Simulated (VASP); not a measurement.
A run of VASP 6.6.1 is set up as follows.

POSCAR

```
HgTe
1.0
    4.5549827246      0.0000000000      0.0000000000
   -2.2774913623      3.9447307533      0.0000000000
    0.0000000000      0.0000000000     10.2842917274
Hg Te
3 3
Direct
    0.3352966756      0.3352966756      0.0000000000
    0.0000000000      0.6647033244      0.6666666667
    0.6647033244      0.0000000000      0.3333333333
    0.4702172187      0.4702172187      0.5000000000
    0.0000000000      0.5297827813      0.1666666667
    0.5297827813      0.0000000000      0.8333333333
```

File INCAR.step1:

```
SYSTEM = HgTe
PREC = Accurate
ENCUT = 520
ISMEAR = 0
SIGMA = 0.02
LREAL = .False.
LASPH = .True.
NELM = 80
NBANDS = 36
GGA = PE
ALGO = Normal
EDIFF = 1E-4
LWAVE = .True.
LCHARG = .False.
```

INCAR.step2

```
SYSTEM = HgTe
PREC = Accurate
ENCUT = 520
EDIFF = 1E-6
ISMEAR = 0
SIGMA = 0.02
LREAL = .False.
LASPH = .True.
NELM = 80
ALGO = Normal
ISIF = 2
LWAVE = .False.
LCHARG = .True.
METAGGA = R2SCAN
LMIXTAU = .True.
LELF = .True.
LVHAR = .True.
NBANDS = 36
ISTART = 1
```

Contents of KPOINTS:

```
Automatic mesh
0
Gamma
  6 6 4
  0 0 0
```

Potentials or basis: VASP PAW PBE potentials, release 64 (Hg, Te).

Launch:

```sh
$ cat potpaw_PBE.64/Hg/POTCAR potpaw_PBE.64/Te/POTCAR > POTCAR
$ cp INCAR.step1 INCAR
$ mpirun -np 1 vasp_std > vasp.out
$ cp INCAR.step2 INCAR
$ mpirun -np 1 vasp_std > vasp.out
```

(1) Predict the pressure.

(2) What does it give for the band gap on the k mesh?

## Answers

(1) 1.4 GPa.

(2) 0.70 eV, indirect (least direct gap 0.91 eV).

Caveat: the PAW data sets were made with another functional, which shifts forces and pressure a little; spin-orbit coupling is left out, which moves the levels of the heavy elements.

The r2SCAN single point behind this (6 atoms in its input) took 3.8 min (wall time) on one MPI rank of Intel Xeon 6975P-C (Granite Rapids). The host was shared, so the time is rough.
